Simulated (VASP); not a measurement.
# VH (P6_3/mmc) in VASP: a series of runs, part 2 of 2

VASP 6.6.1. The steps go on from the part before.

### 4 Single point, PBEsol, collinear spin, antiferromagnetic start

INCAR reads:

```
ALGO = Normal ; EDIFF = 1E-6
ENCUT = 500 ; GGA = PS
GGA_COMPAT = F ; ISIF = 2
ISMEAR = -1 ; ISPIN = 2
LASPH = T ; LCHARG = F
LMAXMIX = 4 ; LORBIT = 11
LREAL = F ; LWAVE = F
MAGMOM = 1.8 -1.8 0 0 ; NBANDS = 26
NELM = 200 ; PREC = Accurate
SIGMA = 0.15
```

KPOINTS reads:

```
k-points
0
Gamma
  11 11 5
```

POSCAR reads:

```
VH
1.0
    2.7355800000      0.0000000000      0.0000000000
   -1.3677900000      2.3690820000      0.0000000000
    0.0000000000      0.0000000000      4.9359680000
V H
2 2
Direct
    0.0000000000      0.0000000000      0.0000000000
    0.0000000000      0.0000000000      0.5000000000
    0.6666666667      0.3333333333      0.7500000000
    0.3333333333      0.6666666667      0.2500000000
```

Potentials or basis: VASP PAW PBE potentials, release 64 (V_sv, H).

Started as:

```
> cat potpaw_PBE.64/V_sv/POTCAR potpaw_PBE.64/H/POTCAR > POTCAR
> mpirun -np 1 vasp_std > vasp.out
```

OUTCAR:

```text
EDIFF = 1E-6
   ENCUT = 500
   GGA = PS
   ISIF = 2
   ISMEAR = -1
   ISPIN = 2
   LASPH = T
   LORBIT = 11
   LREAL = F
   NELM = 200
   PREC = Accurate

 ion  position               nearest neighbor table
   1  0.000  0.000  0.000-   2 2.47   2 2.47
   2  0.000  0.000  0.500-   1 2.47   1 2.47
   3  0.667  0.333  0.750-
   4  0.333  0.667  0.250-

  LATTYP: Found a hexagonal cell.
 ALAT       =     2.7355800000
 C/A-ratio  =     1.8043588563

  Lattice vectors:

 A1 = (   2.7355800000,   0.0000000000,   0.0000000000)
 A2 = (  -1.3677900000,   2.3690820000,   0.0000000000)
 A3 = (   0.0000000000,   0.0000000000,   4.9359680000)

Analysis of symmetry for initial positions (statically):
[... 910 lines left out ...]
      4     -28.1746      1.00000
      5     -28.1746      1.00000
      6     -28.0771      1.00000
[... 685 lines left out ...]
     25      24.6887      0.00000
     26      25.4873      0.00000

 [... further k-points ...]

------------------------ aborting loop because EDIFF is reached ----------------------------------------

  FORCE on cell =-STRESS in cart. coord.  units (eV):
  Direction    XX          YY          ZZ          XY          YZ          ZX
  --------------------------------------------------------------------------------------
  -------------------------------------------------------------------------------------
  Total       -1.1105868     -1.1105870     -1.5137463      0.0000000      0.0000000      0.0000000
  in kB      -55.6238727    -55.6238833    -75.8161669      0.0000000      0.0000000      0.0000000
  external PRESSURE =     -62.3546409 kB  Pullay stress =       0.0000000 kB

 VOLUME and BASIS-vectors are now :
 -----------------------------------------------------------------------------
  energy-cutoff  :      500.00
  volume of cell :       31.99
      direct lattice vectors                 reciprocal lattice vectors
     2.735580000  0.000000000  0.000000000     0.365553192  0.211052213  0.000000000
    -1.367790000  2.369082000  0.000000000     0.000000000  0.422104427  0.000000000
     0.000000000  0.000000000  4.935968000     0.000000000  0.000000000  0.202594506

 POSITION                                       TOTAL-FORCE (eV/Angst)
 -----------------------------------------------------------------------------------
      0.00000      0.00000      0.00000         0.000000      0.000000      0.000000
      0.00000      0.00000      2.46798        -0.000000      0.000000      0.000000
      1.36779      0.78969      3.70198         0.000000      0.000000     -0.000000
     -0.00000      1.57939      1.23399        -0.000000     -0.000000      0.000000
 -----------------------------------------------------------------------------------
    total drift:                                0.000000      0.000000      0.000000

  FREE ENERGIE OF THE ION-ELECTRON SYSTEM (eV)
  ---------------------------------------------------
  free  energy   TOTEN  =       -25.7438234096 eV

  energy  without entropy=      -25.5322402830  energy(sigma->0) =      -25.63803185

 total charge

# of ion       s       p       d       tot
------------------------------------------
    1        2.281   6.184   3.245  11.711
    2        2.281   6.184   3.245  11.711
    3        0.520   0.027   0.000   0.547
    4        0.520   0.027   0.000   0.547
--------------------------------------------------
tot          5.603  12.423   6.491  24.517

 magnetization (x)

# of ion       s       p       d       tot
------------------------------------------
    1        0.000  -0.000   0.000   0.000
    2       -0.000   0.000  -0.000  -0.000
    3        0.000   0.000   0.000   0.000
    4        0.000   0.000   0.000   0.000
--------------------------------------------------
tot          0.000   0.000   0.000   0.000
```

stdout:

```text
POSCAR found type information on POSCAR V H
 POSCAR found :  2 types and       4 ions
 scaLAPACK will be used
 -----------------------------------------------------------------------------
|                                                                             |
|                                                                             |
|     You enforced a specific xc type in the INCAR file but a different       |
|     I HOPE YOU KNOW WHAT YOU ARE DOING!                                     |
|                                                                             |
 -----------------------------------------------------------------------------

 LDA part: xc-table for (Slater+PW92), standard interpolation
 POSCAR, INCAR and KPOINTS ok, starting setup
 FFT: planning ... GRIDC
 FFT: planning ... GRID_SOFT
 FFT: planning ... GRID
 WAVECAR not read
 entering main loop
```

Wall time 74 s (1 thread of Intel Xeon 8481C, shared host); peak memory 0.18 GiB.

Results:

- Free energy: -25.7438 eV
- Pressure: -6.2 GPa
- Band gap on the k mesh: zero (filled and empty bands overlap)
- Net moment: 0.00 μB per cell
- Valence electrons inside the program's atomic spheres: V 11.71; H 0.55

Caveat: the cell stands under tension; the moments typed at the start vanished in this run; the PAW data sets were made with another functional, which shifts forces and pressure a little.

### 5 Summary

```tsv
spin	gap on the mesh (eV)	pressure (GPa)	moment (μB)
off	none	-6.2	-
collinear, ferromagnetic start	none	-6.2	0.00
collinear, antiferromagnetic start	none	-6.2	0.00
```

Alike in all rows: task single point; level PBEsol; potentials or basis VASP PAW PBE potentials, release 64 (V_sv, H); cell as given; k mesh 11 × 11 × 5; cutoff (eV) 500; smearing fermi-dirac 0.15 eV.

Caveats: the cell stands under tension; the PAW data sets were made with another functional, which shifts forces and pressure a little; the moments typed at the start vanished in this run (at least some runs).

Total energies depend on the potentials used, so only differences within one code and one set of settings carry meaning.
